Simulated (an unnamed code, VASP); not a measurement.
# Two plane-wave programs on ZrAl5N6

```
Zr Al N
1.0
     3.27166    0.00000    0.00000
    -1.63583    2.83334    0.00000
     0.00000    0.00000   16.90674
Zr Al N
1 5 6
Direct
  0.33333 0.66667 0.50000
  0.33333 0.66667 0.83333
  0.33333 0.66667 0.16667
  0.66667 0.33333 0.00000
  0.66667 0.33333 0.33333
  0.66667 0.33333 0.66667
  0.00000 0.00000 0.75000
  0.00000 0.00000 0.08333
  0.00000 0.00000 0.41667
  0.00000 0.00000 0.91667
  0.00000 0.00000 0.25000
  0.00000 0.00000 0.58333
```

Alike in both runs: task relaxation of cell and atoms; functional PBE; k mesh 6 × 6 × 1; occupations gaussian, width 0.1 eV; no spin polarisation.

```csv
,VASP,unnamed code
version,VASP 6.6.1,unnamed code
potentials or method,"VASP PAW PBE potentials, release 64 (Zr_sv, Al, N), cutoff 600 eV","scalar-relativistic, plane waves, PAW"
valence electrons in the cell,57,57
```

VASP gave:

* gap on the k mesh at the Fermi level, each at its own relaxed structure (eV): none
* relaxed volume (Å³/atom): 9.53
* relaxed cell length with the largest relative difference (Å): 2.914

Q: What did the unnamed code give for the same quantities?

A: gap on the k mesh at the Fermi level, each at its own relaxed structure (eV): none; relaxed volume (Å³/atom): 9.54; relaxed cell length with the largest relative difference (Å): 2.915.

A gap of «none» marks a metal or a gap that the smearing closes.

The k mesh is coarse, so the values compare programs but aren't converged. Noted on VASP's run: the volume moved by over 15 %.

Time and hardware:

- unnamed code: 80 s of wall time on 1 thread of an Intel Xeon at 2.5 GHz (Skylake/Cascade Lake), started by `dft run input.yaml --threads 1 --pin off --max-ram 2560MiB --backend cpu --events-out ev --progress --plain --runs-dir out`.

Each time is that of a single run on a host shared with other jobs, which can slow it. The unnamed code's time covers its whole relaxation, of 9 steps. The unnamed code was a development build. These times show the scale of the cost.
